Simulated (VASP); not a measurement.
# WF (R3m) in VASP: single point with PBE

Aim: the single point of WF with PBE.

Everything below comes from runs of VASP 6.6.1. Logs are shortened: lines on timing, memory, paths and dates and some standing lists are left out, and cuts for length are marked.

**1. The cell of the first run**

The structure is trigonal, space group R3m (No. 160). The conventional cell has a = 2.698 Å, b = 2.698 Å, c = 16.667 Å, α = 90.00°, β = 90.00°, γ = 120.00°. Within 2.5 Å of W (site symmetry 3m) lie 1 F at 1.87 Å. F (site symmetry 3m) has 1 W at 1.87 Å within 2.5 Å.

**2. Single point, PBE**

INCAR reads:

```
SYSTEM = WF
PREC = Accurate ; ENCUT = 520
EDIFF = 1E-7 ; ISMEAR = 0
SIGMA = 0.1 ; LREAL = .FALSE.
LASPH = .TRUE. ; NELM = 80
ALGO = Normal ; ISIF = 2
LWAVE = .FALSE. ; LCHARG = .TRUE.
GGA = PE ; LELF = .TRUE.
LVHAR = .TRUE. ; NBANDS = 18
```

KPOINTS reads:

```
regular mesh
0
G
  6 6 6
  0 0 0
```

POSCAR reads:

```
WF
1.0
    1.3488201152      0.7787416566      5.5558184452
   -1.3488201152      0.7787416566      5.5558184452
    0.0000000000     -1.5574833132      5.5558184452
W F
1 1
Direct
    0.1803937079      0.1803937079      0.1803937079
    0.0683629121      0.0683629121      0.0683629121
```

Potentials or basis: VASP PAW PBE potentials, release 64 (W_sv, F).

Run with:

```console
> cat potpaw_PBE.64/W_sv/POTCAR potpaw_PBE.64/F/POTCAR > POTCAR
> mpirun -np 1 vasp_std > vasp.out
```

OUTCAR:

```text
SYSTEM = WF
   PREC = Accurate
   ENCUT = 520
   EDIFF = 1E-7
   ISMEAR = 0
   LREAL = .FALSE.
   LASPH = .TRUE.
   NELM = 80
   ISIF = 2
   GGA = PE

 ion  position               nearest neighbor table
   1  0.180  0.180  0.180-   2 1.87
   2  0.068  0.068  0.068-   1 1.87

  LATTYP: Found a trigonal (rhomboedric) cell.
 ALAT       =     5.7699976488
 COS(alpha) =     0.8907083981

  Lattice vectors:

 A1 = (   1.3488201152,   0.7787416566,   5.5558184452)
 A2 = (  -1.3488201152,   0.7787416566,   5.5558184452)
 A3 = (   0.0000000000,  -1.5574833132,   5.5558184452)

Analysis of symmetry for initial positions (statically):
=====================================================================
 Subroutine PRICEL returns:
 Original cell was already a primitive cell.

 Routine SETGRP: Setting up the symmetry group for a
 trigonal (rhombohedral) supercell.

 Subroutine GETGRP returns: Found  6 space group operations
 (whereof  6 operations were pure point group operations)
 out of a pool of 12 trial point group operations.

The static configuration has the point symmetry C_3v.

Analysis of symmetry for dynamics (positions and initial velocities):
=====================================================================
 Subroutine PRICEL returns:
 Original cell was already a primitive cell.

 Routine SETGRP: Setting up the symmetry group for a
 trigonal (rhombohedral) supercell.

 Subroutine GETGRP returns: Found  6 space group operations
 (whereof  6 operations were pure point group operations)
 out of a pool of 12 trial point group operations.

The dynamic configuration has the point symmetry C_3v.

 Subroutine INISYM returns: Found  6 space group operations
 (whereof  6 operations are pure point group operations),
 and found     1 'primitive' translations

----------------------------------------------------------------------------------------

                                     Primitive cell

  volume of cell :      35.0144

  direct lattice vectors                    reciprocal lattice vectors
     1.348820115  0.778741657  5.555818445     0.370694353  0.214020485  0.059997161
    -1.348820115  0.778741657  5.555818445    -0.370694353  0.214020485  0.059997161
     0.000000000 -1.557483313  5.555818445     0.000000000 -0.428040969  0.059997161

  length of vectors
     5.769997649  5.769997649  5.769997649     0.432225324  0.432225324  0.432225324

  position of ions in fractional coordinates (direct lattice)
     0.180393708  0.180393708  0.180393708
     0.068362912  0.068362912  0.068362912

  ion indices of the primitive-cell ions
   primitive index   ion index
                 1           1
                 2           2

----------------------------------------------------------------------------------------

 KPOINTS: regular mesh

Automatic generation of k-mesh.
 Grid dimensions read from file:
 generate k-points for:    6    6    6

 Generating k-lattice:

  Cartesian coordinates                     Fractional coordinates (reciprocal lattice)
     0.061782392  0.035670081  0.009999527     0.166666667 -0.000000000 -0.000000000
    -0.061782392  0.035670081  0.009999527    -0.000000000  0.166666667 -0.000000000
     0.000000000 -0.071340162  0.009999527    -0.000000000 -0.000000000  0.166666667

  Length of vectors
     0.072037554  0.072037554  0.072037554

  Shift w.r.t. Gamma in fractional coordinates (k-lattice)
     0.000000000  0.000000000  0.000000000

 Subroutine IBZKPT returns following result:
 ===========================================

 Found     32 irreducible k-points:

 Following reciprocal coordinates:
            Coordinates               Weight
  0.000000  0.000000  0.000000      1.000000
  0.166667 -0.000000 -0.000000      6.000000
  0.333333  0.000000 -0.000000      6.000000
  0.500000  0.000000 -0.000000      3.000000
  0.166667  0.166667 -0.000000      6.000000
  0.333333  0.166667 -0.000000     12.000000
[... 16 lines left out ...]
  0.500000  0.500000  0.166667      6.000000
 -0.333333  0.500000  0.166667     12.000000
 [... further k-points ...]
   k-points           NKPTS =     32   k-points in BZ     NKDIM =     32   number of bands    NBANDS=     18
   number of dos      NEDOS =    301   number of ions     NIONS =      2
   total plane-waves  NPLWV = 110592
   dimension x,y,z NGX =    48 NGY =   48 NGZ =   48
   dimension x,y,z NGXF=    96 NGYF=   96 NGZF=   96
   ions per type =               1   1
   NGX,Y,Z   is equivalent  to a cutoff of  13.83, 13.83, 13.83 a.u.
   NGXF,Y,Z  is equivalent  to a cutoff of  27.66, 27.66, 27.66 a.u.
 SYSTEM =  WF
   PREC   = accura    normal or accurate (medium, high low for compatibility)
   ISTART =      0    job   : 0-new  1-cont  2-samecut
   ICHARG =      2    charge: 1-file 2-atom 10-const
   ISPIN  =      1    spin polarized calculation?
   LNONCOLLINEAR =      F non collinear calculations
   LSORBIT =      F    spin-orbit coupling
   LASPH  =      T    aspherical Exc in radial PAW
   ENCUT  =  520.0 eV  38.22 Ry    6.18 a.u.  10.73 10.73 10.73*2*pi/ulx,y,z
   NELM   =     80;   NELMIN=  2; NELMDL= -5     # of ELM steps
   EDIFF  = 0.1E-06   stopping-criterion for ELM
   LREAL  =      F    real-space projection
   EDIFFG = 0.1E-05   stopping-criterion for IOM
   NSW    =      0    number of steps for IOM
   IBRION =     -1    ionic relax: 0-MD 1-quasi-New 2-CG
   NFREE  =      0    steps in history (QN), initial steepest desc. (CG)
   ISIF   =      2    stress and relaxation
   ISYM   =      2    0-nonsym 1-usesym 2-fastsym
   POTIM  = 0.5000    time-step for ionic-motion
   TEBEG  =    0.0;   TEEND  =   0.0 temperature during run
   PSTRESS=    0.0 pullay stress
   NELECT =      21.0000    total number of electrons
   NUPDOWN=      -1.0000    fix difference up-down
   EMIN   =  10.00;   EMAX   =-10.00  energy-range for DOS
   EFERMI =   0.00;   METHOD = LEGACY
   ISMEAR =     0;   SIGMA  =   0.10  broadening in eV -4-tet -1-fermi 0-gaus
   EFERMI_NEDOS =   21; number of points for ismear=-14 and -15
   IALGO  =     38    algorithm
   IMIX   =      4    mixing-type and parameters
     AMIX     =   0.40;   BMIX     =  1.00
     AMIX_MAG =   1.60;   BMIX_MAG =  1.00
  volume/ion in A,a.u.               =      17.51       118.14
  Fermi-wavevector in a.u.,A,eV,Ry     =   1.380593  2.608943 25.933210  1.906037
  Thomas-Fermi vector in A             =   2.505456
   LORBIT       =      0    0 simple, 1 ext, 2 COOP (PROOUT), +10 PAW based schemes
   GGA     = PE    functional components
   LHFCALC =     F    Hartree Fock is set to
   AEXX    =    0.0000 exact exchange contribution
   IVDW    =     0    specifies the selected vdW correction
   LEPSILON=     F    determine dielectric tensor
   LRPA    =     F    only Hartree local field effects (RPA)
 non-spin polarized calculation
 Gauss-broadening in eV      SIGMA  =   0.10
  energy-cutoff  :      520.00
  volume of cell :       35.01
 maximum number of plane-waves:       961
 NGX is ok and might be reduce to    48

 number of electron      21.0000000 magnetization

 Free energy of the ion-electron system (eV)
  ---------------------------------------------------
  ext. energy  EPLUGINS =         0.00000000
  ---------------------------------------------------
  free energy    TOTEN  =       -15.71815209 eV

  energy without entropy =      -15.71151035  energy(sigma->0) =      -15.71483122

 E-fermi :   4.0292     XC(G=0): -10.1694

 val. band max:        3.9499086051   @ k =   0.5000   0.5000   0.3333
 cond. band min:       4.0779058091   @ k =   0.3333   0.3333   0.3333
 fundamental gap:      0.1279972040
 Fermi energy:         4.0291974436

 k-point     1 :       0.0000    0.0000    0.0000
  band No.  band energies     occupation
      1     -70.5563      2.00000
      2     -35.0978      2.00000
      3     -33.9676      2.00000
      4     -33.9676      2.00000
      5     -20.2075      2.00000
      6      -3.4006      2.00000
[... 10 lines left out ...]
     17      18.0431      0.00000
     18      21.6202      0.00000

 k-point     2 :       0.1667   -0.0000   -0.0000
  band No.  band energies     occupation
      1     -70.5210      2.00000
      2     -35.0437      2.00000
      3     -34.3506      2.00000
      4     -34.0546      2.00000
      5     -20.0825      2.00000
      6      -2.5761      2.00000
[... 10 lines left out ...]
     17      20.6154      0.00000
     18      21.8762      0.00000

 k-point     3 :       0.3333    0.0000   -0.0000
  band No.  band energies     occupation
      1     -70.4500      2.00000
      2     -35.0702      2.00000
      3     -34.9336      2.00000
      4     -34.2246      2.00000
      5     -19.8221      2.00000
      6      -2.4070      2.00000
[... 10 lines left out ...]
     17      17.8437      0.00000
     18      20.1389      0.00000

 k-point     4 :       0.5000    0.0000   -0.0000
  band No.  band energies     occupation
      1     -70.4142      2.00000
      2     -35.4096      2.00000
      3     -34.8781      2.00000
      4     -34.3077      2.00000
      5     -19.6859      2.00000
      6      -2.9785      2.00000
[... 10 lines left out ...]
     17      16.4489      0.00000
     18      18.9232      0.00000

 k-point     5 :       0.1667    0.1667   -0.0000
  band No.  band energies     occupation
      1     -70.5210      2.00000
      2     -35.0437      2.00000
      3     -34.3506      2.00000
      4     -34.0546      2.00000
      5     -20.0820      2.00000
      6      -2.6105      2.00000
[... 10 lines left out ...]
     17      20.6307      0.00000
     18      21.6907      0.00000

 k-point     6 :       0.3333    0.1667   -0.0000
  band No.  band energies     occupation
      1     -70.4678      2.00000
      2     -34.9618      2.00000
      3     -34.8256      2.00000
      4     -34.2589      2.00000
      5     -19.8880      2.00000
      6      -2.3797      2.00000
[... 10 lines left out ...]
     17      19.8810      0.00000
     18      20.3187      0.00000

 k-point     7 :       0.5000    0.1667    0.0000
  band No.  band energies     occupation
      1     -70.4141      2.00000
      2     -35.2335      2.00000
      3     -34.8782      2.00000
      4     -34.5079      2.00000
      5     -19.6867      2.00000
      6      -2.6298      2.00000
[... 10 lines left out ...]
     17      17.8302      0.00000
     18      18.4243      0.00000

 k-point     8 :      -0.3333    0.1667    0.0000
  band No.  band energies     occupation
      1     -70.4141      2.00000
      2     -35.2335      2.00000
      3     -34.8782      2.00000
      4     -34.5079      2.00000
      5     -19.6874      2.00000
      6      -2.6303      2.00000
[... 10 lines left out ...]
     17      17.2853      0.00000
     18      18.3834      0.00000
[... 229 lines left out ...]
     17      20.3229      0.00000
     18      20.6271      0.00000

 k-point    20 :       0.5000    0.3333    0.1667
  band No.  band energies     occupation
      1     -70.4678      2.00000
      2     -34.9619      2.00000
      3     -34.8256      2.00000
      4     -34.2589      2.00000
      5     -19.8853      2.00000
      6      -2.4585      2.00000
[... 10 lines left out ...]
     17      19.8670      0.00000
     18      20.4500      0.00000

 k-point    21 :      -0.3333    0.3333    0.1667
  band No.  band energies     occupation
      1     -70.4141      2.00000
      2     -35.2335      2.00000
      3     -34.8783      2.00000
      4     -34.5079      2.00000
      5     -19.6854      2.00000
      6      -2.6404      2.00000
[... 10 lines left out ...]
     17      18.0760      0.00000
     18      18.4613      0.00000

 k-point    22 :      -0.1667    0.3333    0.1667
  band No.  band energies     occupation
      1     -70.4142      2.00000
      2     -35.2335      2.00000
      3     -34.8782      2.00000
      4     -34.5079      2.00000
      5     -19.6868      2.00000
      6      -2.6389      2.00000
[... 10 lines left out ...]
     17      17.1642      0.00000
     18      18.4213      0.00000

 k-point    23 :       0.5000    0.5000    0.1667
  band No.  band energies     occupation
      1     -70.4499      2.00000
      2     -35.0702      2.00000
      3     -34.9338      2.00000
      4     -34.2246      2.00000
      5     -19.8182      2.00000
      6      -2.4130      2.00000
[... 10 lines left out ...]
     17      18.3033      0.00000
     18      20.1259      0.00000

 k-point    24 :      -0.3333    0.5000    0.1667
  band No.  band energies     occupation
      1     -70.4141      2.00000
      2     -35.2335      2.00000
      3     -34.8783      2.00000
      4     -34.5079      2.00000
      5     -19.6850      2.00000
      6      -2.6483      2.00000
[... 10 lines left out ...]
     17      17.9303      0.00000
     18      18.5474      0.00000

 [... further k-points ...]

------------------------ aborting loop because EDIFF is reached ----------------------------------------

  FORCE on cell =-STRESS in cart. coord.  units (eV):
  Direction    XX          YY          ZZ          XY          YZ          ZX
  --------------------------------------------------------------------------------------
  -------------------------------------------------------------------------------------
  Total        0.0678118      0.0678118      0.7812262      0.0000000      0.0000000      0.0000000
  in kB        3.1029087      3.1029087     35.7470840      0.0000000      0.0000000      0.0000000
  external PRESSURE =      13.9843005 kB  Pullay stress =       0.0000000 kB

 VOLUME and BASIS-vectors are now :
 -----------------------------------------------------------------------------
  energy-cutoff  :      520.00
  volume of cell :       35.01
      direct lattice vectors                 reciprocal lattice vectors
     1.348820115  0.778741657  5.555818445     0.370694353  0.214020485  0.059997161
    -1.348820115  0.778741657  5.555818445    -0.370694353  0.214020485  0.059997161
     0.000000000 -1.557483313  5.555818445     0.000000000 -0.428040969  0.059997161

 POSITION                                       TOTAL-FORCE (eV/Angst)
 -----------------------------------------------------------------------------------
      0.00000      0.00000      3.00670         0.000000      0.000000      0.421335
      0.00000      0.00000      1.13944         0.000000     -0.000000     -0.421335
 -----------------------------------------------------------------------------------
    total drift:                                0.000000     -0.000000      0.000369

  FREE ENERGIE OF THE ION-ELECTRON SYSTEM (eV)
  ---------------------------------------------------
  free  energy   TOTEN  =       -15.7181520898 eV

  energy  without entropy=      -15.7115103539  energy(sigma->0) =      -15.71483122
```

Wall time 65 s (1 thread of Intel Xeon 8481C, shared host); peak memory 0.32 GiB.

What came out:

```
Free energy            : -15.7182 eV
Pressure               : 1.4 GPa
Largest force          : 0.421 eV/Å
Band gap on the k mesh : zero (an odd number of electrons rules out a gap without spin polarisation)
```

Forces in eV/Å, atoms in the order of the input:
```
W    0.000  0.000  0.421
F    0.000  0.000 -0.421
```

Caveat: the k points lie up to 0.45 Å⁻¹ apart, too coarse for converged energies and pressures of a metal; spin-orbit coupling is left out, which moves the levels of the heavy elements; an odd number of electrons without spin polarisation forces a metal; a magnetic or distorted state may lie lower.

The gap in the log of VASP goes by the Fermi energy; the results here count the filled bands.